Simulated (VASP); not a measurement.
Runs of VASP 6.6.1 on BaTe. The structure is that of space group Fm-3m (No. 225), or close to it. The cells are those of the table. 

```tsv
spin	cell	k mesh	smearing	pressure (GPa)	moment (μB)
non-collinear, zero start, SOC	a = 4.811, b = 4.811, c = 4.871 Å, angles 60.4, 60.4, 90.0°, 2 atoms	6 × 6 × 6	gaussian 0.01 eV	(a)	0.00
non-collinear, zero start, SOC	a = 4.909 Å, angles 60.0, 60.0, 90.0°, 2 atoms	6 × 6 × 6	gaussian 0.01 eV	0.4	0.00
off	a = 4.909 Å, angles 60.0, 60.0, 90.0°, 2 atoms	10 × 10 × 10	fermi-dirac 0.1 eV	0.4	-
non-collinear, zero start, SOC	a = 4.860, b = 4.860, c = 4.890 Å, angles 60.2, 60.2, 90.0°, 2 atoms	6 × 6 × 6	gaussian 0.01 eV	1.0	0.00
```

Alike in all rows: level PBEsol; potentials or basis VASP PAW PBE potentials, release 64 (Ba_sv, Te).

Task: Estimate the missing entries.

Result: (a) 1.7.

Caveats: the PAW data sets were made with another functional, which shifts forces and pressure a little.

Wall time of the runs with 2 atoms in the input: PBEsol single point, 1.9 min; PBEsol single point with spin-orbit coupling (3 runs), 3 to 4.9 min each. They ran on one MPI rank of virtual AMD Turin. This isn't a like-for-like benchmark. The hosts were shared with other jobs, which can slow a run.
